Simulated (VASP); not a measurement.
# MnSb (P6_3/mmc) in VASP: single point with PBE+U

Aim: the single point of MnSb with PBE+U.

All numbers are computed with VASP 6.6.1; they aren't measurements. Logs are shortened: lines on timing, memory, paths and dates and some standing lists are left out, and cuts for length are marked.

### Step 1. The cell of the first run

It takes space group P6_3/mmc (No. 194, hexagonal). The conventional cell has a = 4.130 Å, b = 4.130 Å, c = 5.800 Å, α = 90.00°, β = 90.00°, γ = 120.00°. Within 3.7 Å of Mn (site symmetry -3m) lie 6 Sb at 2.79 Å and 2 Mn at 2.90 Å. Within 3.8 Å of Sb (site symmetry -6m2) lie 6 Mn at 2.79 Å and 6 Sb at 3.75 Å.

### Step 2. Single point, PBE+U, collinear spin

Contents of INCAR:

```
PREC = Accurate ; ENCUT = 500
EDIFF = 1E-6 ; ISMEAR = 0
SIGMA = 0.1 ; LREAL = False
LASPH = True ; NELM = 200
ALGO = Normal ; ISIF = 2
LWAVE = False ; LCHARG = True
ISPIN = 2 ; MAGMOM = 3.77 3.77 -0.14 -0.14
LORBIT = 11 ; LMAXMIX = 4
LDAU = True ; LDAUTYPE = 2
LDAUL = 2 -1 ; LDAUU = 6.5 0
LDAUJ = 0 0 ; LDAUPRINT = 1
GGA = PE ; LELF = True
LVHAR = True ; NBANDS = 30
GGA_COMPAT = False
```

Contents of KPOINTS:

```
Automatic mesh
0
Gamma
  3 3 2
```

Contents of POSCAR:

```
MnSb
1.0
    4.1299978706      0.0000000000      0.0000000000
   -2.0649989353      3.5766830735      0.0000000000
    0.0000000000      0.0000000000      5.8000000000
Mn Sb
2 2
Direct
    0.0000000000      0.0000000000      0.0000000000
    0.0000000000      0.0000000000      0.5000000000
    0.3333333333      0.6666666667      0.2500000000
    0.6666666667      0.3333333333      0.7500000000
```

Potentials or basis: VASP PAW PBE potentials, release 64 (Mn_pv, Sb).

Launch:

```sh
$ cat potpaw_PBE.64/Mn_pv/POTCAR potpaw_PBE.64/Sb/POTCAR > POTCAR
$ mpirun -np 1 vasp_std > vasp.out
```

OUTCAR:

```text
PREC = Accurate
   ENCUT = 500
   EDIFF = 1E-6
   ISMEAR = 0
   LREAL = False
   LASPH = True
   NELM = 200
   ISIF = 2
   ISPIN = 2
   LORBIT = 11
   GGA = PE

 ion  position               nearest neighbor table
   1  0.000  0.000  0.000-   3 2.79   4 2.79   3 2.79   4 2.79   4 2.79   3 2.79   2 2.90   2 2.90

   2  0.000  0.000  0.500-   3 2.79   4 2.79   3 2.79   4 2.79   4 2.79   3 2.79   1 2.90   1 2.90

   3  0.333  0.667  0.250-   1 2.79   2 2.79   1 2.79   2 2.79   1 2.79   2 2.79   4 3.75   4 3.75
                             4 3.75   4 3.75   4 3.75   4 3.75
   4  0.667  0.333  0.750-   1 2.79   2 2.79   1 2.79   2 2.79   1 2.79   2 2.79   3 3.75   3 3.75
                             3 3.75   3 3.75   3 3.75   3 3.75

  LATTYP: Found a hexagonal cell.
 ALAT       =     4.1299978706
 C/A-ratio  =     1.4043590776

  Lattice vectors:

 A1 = (   4.1299978706,   0.0000000000,   0.0000000000)
 A2 = (  -2.0649989353,   3.5766830735,   0.0000000000)
 A3 = (   0.0000000000,   0.0000000000,   5.8000000000)

Analysis of symmetry for initial positions (statically):
=====================================================================
 Subroutine PRICEL returns:
 Original cell was already a primitive cell.

 Routine SETGRP: Setting up the symmetry group for a
 hexagonal supercell.

 Subroutine GETGRP returns: Found 24 space group operations
 (whereof 12 operations were pure point group operations)
 out of a pool of 24 trial point group operations.

The static configuration has the point symmetry D_3d.
 The point group associated with its full space group is D_6h.

Analysis of symmetry for dynamics (positions and initial velocities):
=====================================================================
 Subroutine PRICEL returns:
 Original cell was already a primitive cell.

 Routine SETGRP: Setting up the symmetry group for a
 hexagonal supercell.

 Subroutine GETGRP returns: Found 24 space group operations
 (whereof 12 operations were pure point group operations)
 out of a pool of 24 trial point group operations.

The dynamic configuration has the point symmetry D_3d.
 The point group associated with its full space group is D_6h.

Analysis of structural, dynamic, and magnetic symmetry:
=====================================================================
 Subroutine PRICEL returns:
 Original cell was already a primitive cell.

 Routine SETGRP: Setting up the symmetry group for a
 hexagonal supercell.

 Subroutine GETGRP returns: Found 24 space group operations
 (whereof 12 operations were pure point group operations)
 out of a pool of 24 trial point group operations.

The overall configuration has the point symmetry D_3d.
 The point group associated with its full space group is D_6h.

 Subroutine INISYM returns: Found 24 space group operations
 (whereof 12 operations are pure point group operations),
 and found     1 'primitive' translations

----------------------------------------------------------------------------------------

                                     Primitive cell

  volume of cell :      85.6758

  direct lattice vectors                    reciprocal lattice vectors
     4.129997871  0.000000000  0.000000000     0.242130875  0.139794326  0.000000000
    -2.064998935  3.576683073  0.000000000     0.000000000  0.279588652  0.000000000
     0.000000000  0.000000000  5.800000000     0.000000000  0.000000000  0.172413793
[... 137 lines left out ...]
  o =  0.1226  v =  0.0000  0.0000  0.0000  0.0000  0.0000 -0.0000 -0.7817 -0.0000  0.0000  0.6237      0.0000  0.0000  0.0000  0.0000  0.0000  0.0000  0.0000  0.0000  0.0000  0.0000
  o =  0.1226  v =  0.0000  0.0000  0.0000  0.0000  0.0000  0.6237 -0.0000  0.0000 -0.7817  0.0000      0.0000  0.0000  0.0000  0.0000  0.0000  0.0000  0.0000  0.0000  0.0000  0.0000
  o =  0.9222  v =  0.0000 -0.3403  0.0000 -0.0000  0.9403  0.0000  0.0000  0.0000  0.0000  0.0000      0.0000  0.0000  0.0000  0.0000  0.0000  0.0000  0.0000  0.0000  0.0000  0.0000
  o =  0.9222  v =  0.9403  0.0000 -0.0000 -0.3403 -0.0000  0.0000  0.0000  0.0000  0.0000  0.0000      0.0000  0.0000  0.0000  0.0000  0.0000  0.0000  0.0000  0.0000  0.0000  0.0000
  o =  0.9237  v = -0.0000 -0.0000 -1.0000  0.0000  0.0000  0.0000  0.0000  0.0000  0.0000  0.0000      0.0000  0.0000  0.0000  0.0000  0.0000  0.0000  0.0000  0.0000  0.0000  0.0000
  o =  0.9334  v =  0.0000  0.9403 -0.0000  0.0000  0.3403  0.0000  0.0000  0.0000  0.0000  0.0000      0.0000  0.0000  0.0000  0.0000  0.0000  0.0000  0.0000  0.0000  0.0000  0.0000
  o =  0.9334  v =  0.3403 -0.0000  0.0000  0.9403 -0.0000  0.0000  0.0000  0.0000  0.0000  0.0000      0.0000  0.0000  0.0000  0.0000  0.0000  0.0000  0.0000  0.0000  0.0000  0.0000

atom =   2  type =  1  l = 2

 onsite density matrix

spin component  1

  0.9235  0.0000  0.0000 -0.0036 -0.0000
  0.0000  0.9321  0.0000 -0.0000 -0.0036
  0.0000  0.0000  0.9237 -0.0000 -0.0000
 -0.0036 -0.0000 -0.0000  0.9321  0.0000
 -0.0000 -0.0036 -0.0000  0.0000  0.9235

spin component  2

  0.0583 -0.0000  0.0000  0.0513  0.0000
 -0.0000  0.0817 -0.0000  0.0000  0.0513
  0.0000 -0.0000  0.0293  0.0000 -0.0000
  0.0513  0.0000  0.0000  0.0817 -0.0000
  0.0000  0.0513 -0.0000 -0.0000  0.0583

 occupancies and eigenvectors

  o =  0.0174  v =  0.0000  0.0000  0.0000  0.0000  0.0000 -0.0003 -0.6237  0.0000  0.0002  0.7817      0.0000  0.0000  0.0000  0.0000  0.0000  0.0000  0.0000  0.0000  0.0000  0.0000
  o =  0.0174  v =  0.0000  0.0000  0.0000  0.0000  0.0000  0.7817 -0.0002  0.0000 -0.6237  0.0003      0.0000  0.0000  0.0000  0.0000  0.0000  0.0000  0.0000  0.0000  0.0000  0.0000
  o =  0.0293  v =  0.0000  0.0000  0.0000  0.0000  0.0000 -0.0000  0.0000  1.0000 -0.0000 -0.0000      0.0000  0.0000  0.0000  0.0000  0.0000  0.0000  0.0000  0.0000  0.0000  0.0000
  o =  0.1226  v =  0.0000  0.0000  0.0000  0.0000  0.0000  0.0000  0.7817 -0.0000  0.0000  0.6237      0.0000  0.0000  0.0000  0.0000  0.0000  0.0000  0.0000  0.0000  0.0000  0.0000
  o =  0.1226  v =  0.0000  0.0000  0.0000  0.0000  0.0000 -0.6237  0.0000 -0.0000 -0.7817  0.0000      0.0000  0.0000  0.0000  0.0000  0.0000  0.0000  0.0000  0.0000  0.0000  0.0000
  o =  0.9222  v = -0.0000 -0.3403 -0.0000 -0.0000 -0.9403  0.0000  0.0000  0.0000  0.0000  0.0000      0.0000  0.0000  0.0000  0.0000  0.0000  0.0000  0.0000  0.0000  0.0000  0.0000
  o =  0.9222  v =  0.9403 -0.0000 -0.0000  0.3403 -0.0000  0.0000  0.0000  0.0000  0.0000  0.0000      0.0000  0.0000  0.0000  0.0000  0.0000  0.0000  0.0000  0.0000  0.0000  0.0000
  o =  0.9237  v = -0.0000  0.0000 -1.0000 -0.0000  0.0000  0.0000  0.0000  0.0000  0.0000  0.0000      0.0000  0.0000  0.0000  0.0000  0.0000  0.0000  0.0000  0.0000  0.0000  0.0000
  o =  0.9334  v =  0.0000 -0.9403 -0.0000 -0.0000  0.3403  0.0000  0.0000  0.0000  0.0000  0.0000      0.0000  0.0000  0.0000  0.0000  0.0000  0.0000  0.0000  0.0000  0.0000  0.0000
  o =  0.9334  v = -0.3403 -0.0000 -0.0000  0.9403  0.0000  0.0000  0.0000  0.0000  0.0000  0.0000      0.0000  0.0000  0.0000  0.0000  0.0000  0.0000  0.0000  0.0000  0.0000  0.0000

 number of electron      36.0000016 magnetization       8.3334894

 Free energy of the ion-electron system (eV)
  ---------------------------------------------------
  ext. energy  EPLUGINS =         0.00000000
  ---------------------------------------------------
  free energy    TOTEN  =       -20.16690481 eV

  energy without entropy =      -20.14976436  energy(sigma->0) =      -20.15833458

 E-fermi :   8.0866     XC(G=0): -10.6043

 val. band max:        7.6707599200   @ k =   0.3333  -0.0000   0.5000
 cond. band min:       8.1170977310   @ k =   0.3333  -0.0000   0.5000
 fundamental gap:      0.4463378110
 Fermi energy:         8.0866405334

 spin component 1

 k-point     1 :       0.0000    0.0000    0.0000
  band No.  band energies     occupation
      1     -43.0008      1.00000
      2     -42.9572      1.00000
      3     -42.9572      1.00000
      4     -42.9502      1.00000
      5     -42.9502      1.00000
      6     -42.9243      1.00000
[... 187 lines left out ...]
     29      15.2493      0.00000
     30      15.2493      0.00000
 Fermi energy:         8.0866405334

 spin component 2

 k-point     1 :       0.0000    0.0000    0.0000
  band No.  band energies     occupation
      1     -38.3547      1.00000
      2     -38.3188      1.00000
      3     -38.3188      1.00000
      4     -38.3097      1.00000
      5     -38.3097      1.00000
      6     -38.2627      1.00000
[... 187 lines left out ...]
     29      16.6658      0.00000
     30      16.6658      0.00000

------------------------ aborting loop because EDIFF is reached ----------------------------------------

  FORCE on cell =-STRESS in cart. coord.  units (eV):
  Direction    XX          YY          ZZ          XY          YZ          ZX
  --------------------------------------------------------------------------------------
  -------------------------------------------------------------------------------------
  Total        6.4644620      6.4644620      7.4533317      0.0000000      0.0000000      0.0000000
  in kB      120.8884172    120.8884172    139.3807361      0.0000000      0.0000000      0.0000000
  external PRESSURE =     127.0525235 kB  Pullay stress =       0.0000000 kB

 VOLUME and BASIS-vectors are now :
 -----------------------------------------------------------------------------
  energy-cutoff  :      500.00
  volume of cell :       85.68
      direct lattice vectors                 reciprocal lattice vectors
     4.129997871  0.000000000  0.000000000     0.242130875  0.139794326  0.000000000
    -2.064998935  3.576683073  0.000000000     0.000000000  0.279588652  0.000000000
     0.000000000  0.000000000  5.800000000     0.000000000  0.000000000  0.172413793

 POSITION                                       TOTAL-FORCE (eV/Angst)
 -----------------------------------------------------------------------------------
      0.00000      0.00000      0.00000        -0.000000      0.000000      0.000000
      0.00000      0.00000      2.90000        -0.000000      0.000000      0.000000
     -0.00000      2.38446      1.45000         0.000000     -0.000000     -0.000000
      2.06500      1.19223      4.35000         0.000000      0.000000      0.000000
 -----------------------------------------------------------------------------------
    total drift:                               -0.000000     -0.000000      0.000000

  FREE ENERGIE OF THE ION-ELECTRON SYSTEM (eV)
  ---------------------------------------------------
  free  energy   TOTEN  =       -20.1669048069 eV

  energy  without entropy=      -20.1497643622  energy(sigma->0) =      -20.15833458

 total charge

# of ion       s       p       d       tot
------------------------------------------
    1        0.277   6.250   4.925  11.452
    2        0.277   6.250   4.925  11.452
    3        1.152   1.367   0.030   2.549
    4        1.152   1.367   0.030   2.549
--------------------------------------------------
tot          2.858  15.234   9.910  28.002

 magnetization (x)

# of ion       s       p       d       tot
------------------------------------------
    1        0.040   0.040   4.316   4.395
    2        0.040   0.040   4.316   4.395
    3        0.014  -0.236   0.004  -0.218
    4        0.014  -0.236   0.004  -0.218
--------------------------------------------------
tot          0.107  -0.393   8.640   8.354
```

Run time: 46 s. Hardware: 1 thread of Intel Xeon 8259CL, shared host; peak memory 0.19 GiB.

Results:

- Free energy: -20.1669 eV
- Pressure: 12.7 GPa
- Net moment: 8.33 μB per cell
- Site moments: Mn +4.39; Sb -0.22 μB
- Valence electrons inside the program's atomic spheres: Mn 11.45; Sb 2.55

Levels at points of the mesh, in eV from the Fermi level:
Spin up:
| k point | band 19 | band 20 | band 21 | band 22 | band 23 | band 24 | band 25 | band 26 |
| --- | --- | --- | --- | --- | --- | --- | --- | --- |
| (0.00, 0.00, 0.00) | -3.73 | 0.32 | 0.32 | 1.22 | 1.22 | 2.65 | 2.71 | 3.65 |
| (0.00, 0.00, 0.50) | -1.26 | -1.26 | 0.99 | 0.99 | 0.99 | 0.99 | 3.82 | 3.82 |
Spin down:
```
           k point  band 12  band 13  band 14  band 15  band 16  band 17
(0.00, 0.00, 0.00)     0.33     0.33     0.85     1.77     1.77     2.20
(0.00, 0.00, 0.50)    -1.06    -1.06    -1.06     2.09     2.09     2.36
```

Eigenvalues of the final occupation matrices:
```tsv
site	spin	trace	eigenvalues
site 1 d	1	4.63	0.92 0.92 0.92 0.93 0.93
site 1 d	2	0.31	0.02 0.02 0.03 0.12 0.12
site 2 d	1	4.63	0.92 0.92 0.92 0.93 0.93
site 2 d	2	0.31	0.02 0.02 0.03 0.12 0.12
```

Caveat: the k points lie up to 0.59 Å⁻¹ apart; spin-orbit coupling is left out, which moves the levels of the heavy elements; the U is typed as a test and isn't derived for this compound.
